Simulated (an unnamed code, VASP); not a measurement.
## Two plane-wave programs on NiO

The input INCAR:

```
PREC = Accurate
ENCUT = 600
EDIFF = 1E-6
ISMEAR = 0
SIGMA = 0.05
LREAL = F
LASPH = T
NELM = 200
ALGO = Normal
ISIF = 2
LWAVE = F
LCHARG = F
ISPIN = 2
MAGMOM = 1.85 0.27
LORBIT = 11
LMAXMIX = 4
LDAU = T
LDAUTYPE = 2
LDAUL = 2 -1
LDAUU = 6.2 0
LDAUJ = 0 0
LDAUPRINT = 1
GGA = CA
NBANDS = 19
GGA_COMPAT = F
```

KPOINTS

```
Automatic mesh
0
Gamma
  10 10 10
```

POSCAR

```
NiO
1.0
    0.0000000000      2.0851253996      2.0851253996
    2.0851253996      0.0000000000      2.0851253996
    2.0851253996      2.0851253996      0.0000000000
Ni O
1 1
Direct
    0.0000000000      0.0000000000      0.0000000000
    0.5000000000      0.5000000000      0.5000000000
```

Input for the unnamed code:

```yaml
crystal:
  lattice:
    - [0.0, 2.0851253996, 2.0851253996]
    - [2.0851253996, 0.0, 2.0851253996]
    - [2.0851253996, 2.0851253996, 0.0]
  atoms:
    - { symbol: Ni, position: [0.0, 0.0, 0.0], spin: 1.85 }
    - { symbol: O, position: [0.5, 0.5, 0.5] }
basis:
  ecutwfc: 420
  ecutrho_ratio: 4
kpoints:
  mp_grid: { grid: [10, 10, 10] }
hamiltonian:
  xc: lda
  hubbard:
    sites:
      - { species: Ni, l: d, u_eff: 6.2, starting_ns: start.occupation_matrices }
    ns_hold: { iters: 6 }
scf:
  occupations: { method: gaussian, width: 0.05 }
  lower_state_search: "off"
output:
  forces: true
  stress: true
  eigenvalues: true
  populations: true
  hubbard: { sites: [{ species: Ni, l: d }] }
magnetization:
  spin_polarized: true
```

Alike in both runs: task single point; functional LDA; k mesh 10 × 10 × 10; occupations gaussian, width 0.05 eV; collinear spin; Hubbard terms Ni d U = 6.2 eV.

|  | VASP | unnamed code |
| --- | --- | --- |
| version | VASP 6.6.1 | unnamed code |
| potentials or method | VASP PAW LDA potentials, release 64 (Ni, O) | scalar-relativistic, plane waves, PAW |
| plane-wave cutoff (eV) | 600 | 420 |
| valence electrons in the cell | 16 | 24 |

```csv
,VASP,unnamed code,unnamed code less VASP
gap on the k mesh at the Fermi level (eV),1.78,1.55,-0.232
least direct gap on the mesh (eV),2.50,2.27,-0.225
pressure (GPa),-16.0,-4.4,+11.67
net moment per atom (μB),1.00,1.00,0.000
size of the moment on the site where the two differ most (μB),1.78,1.69,-0.095
```

LDA's correlation is that of Perdew and Zunger in VASP and of Perdew and Wang (1992) in the unnamed code. Site moments also hang on the region over which each program counts them. The programs project onto different local orbitals, so the same U acts differently, and such runs can settle in different states. VASP's potentials hold 16 valence electrons a cell and the unnamed code's 24, so a difference there can come from the potentials and not from the codes.

Cost of the runs:

|  | unnamed code | VASP |
| --- | --- | --- |
| wall time | 1.5 s | not given |
| run on | 4 threads | 1 core |
| processor | Arm Neoverse V1 | Intel Xeon 8259CL |
| launch command | `dft run input.yaml --threads 4 --pin off --max-ram 8192MiB --backend cpu --events-out ev --progress --plain --runs-dir out` | `mpirun -np 1 vasp_std > vasp.out` |

Each run was timed once on a host shared with other jobs, which can slow it. A run may also have computed things that aren't shown. The unnamed code was a development build. These times show the scale of the cost.
